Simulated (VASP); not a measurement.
**NaF: relaxation of cell and atoms with PBEsol**

Crystal: NaF.

```
Na F
1.0
     3.94050    0.00000    0.00000
    -1.97025    3.41257    0.00000
     0.00000    0.00000    4.65634
Na F
2 2
Direct
  0.33333 0.66667 0.25000
  0.66667 0.33333 0.75000
  0.66667 0.33333 0.25000
  0.33333 0.66667 0.75000
```

| Item | Value |
| --- | --- |
| Program | VASP 6.6.1 |
| Task | relaxation of cell and atoms |
| Functional | PBEsol |
| Potentials or basis | VASP PAW PBE potentials, release 64 (Na_pv, F) |
| Cutoff | 600 eV |
| k mesh | 6 × 6 × 6 |
| Occupations | fermi-dirac, width 0.02 eV |
| Spin | no spin polarisation |
| Dipole correction | no |
| Further INCAR settings | ALGO = Normal; EDIFF = 1e-06; IBRION = 2; EDIFFG = -0.005; NSW = 80; ISIF = 3 |

The relaxed volume is 15.00 Å³/atom, the relaxed cell is a = 3.889 Å, b = 3.889 Å, c = 4.580 Å, α = 90.00°, β = 90.00°, γ = 120.00° and the space group after relaxing (to 0.1 Å) is P6_3/mmc (No. 194). The energy gained by relaxing is 3.3 meV/atom and the ionic steps are 9. The pressure after relaxing is 0.0 GPa. The band gap on the k mesh is 5.56 eV.

The path:
| step | energy change (eV) | largest force (eV/Å) | pressure (GPa) | volume (Å³) |
| --- | --- | --- | --- | --- |
| 1 | 0.0000 | 0.0000 | -1.52 | 62.61 |
| 2 | -0.0098 | 0.0000 | -0.72 | 61.28 |
| 3 | -0.0126 | 0.0000 | -0.26 | 60.48 |
| 4 | -0.0104 | 0.0000 | 0.84 | 58.91 |
| 5 | -0.0130 | 0.0000 | -0.11 | 60.10 |
| 6 | -0.0130 | 0.0000 | 0.10 | 59.89 |
| 7 | -0.0130 | 0.0000 | -0.04 | 59.99 |
| 8 | -0.0130 | 0.0000 | 0.06 | 59.94 |
| 9 | -0.0130 | 0.0000 | -0.01 | 60.00 |

Final structure:
```
Na F
1.0
     3.88935    0.00000    0.00000
    -1.94467    3.36827    0.00000
     0.00000    0.00000    4.57987
Na F
2 2
Direct
  0.33333 0.66667 0.25000
  0.66667 0.33333 0.75000
  0.66667 0.33333 0.25000
  0.33333 0.66667 0.75000
```

Levels at points of the mesh, in eV from the valence-band top:
```
           k point  band 12  band 13  band 14  band 15  band 16  band 17
(0.00, 0.00, 0.00)    -0.29    -0.29     0.00     5.56    12.74    12.74
(0.50, 0.00, 0.00)    -0.61    -0.36    -0.17     8.70    10.23    12.71
(0.00, 0.00, 0.50)    -0.45    -0.45    -0.45     7.85     7.85    16.27
(0.50, 0.00, 0.50)    -0.47    -0.26    -0.26     9.75     9.75    12.25
```

Run time: 110 s on 1 thread of Intel(R) Xeon(R) Platinum 8488C (Sapphire Rapids), with other jobs on the host, peak memory 0.2 GiB.

Caveat: the PAW data sets were made with another functional, which shifts forces and pressure a little. A k mesh can miss the band edges.
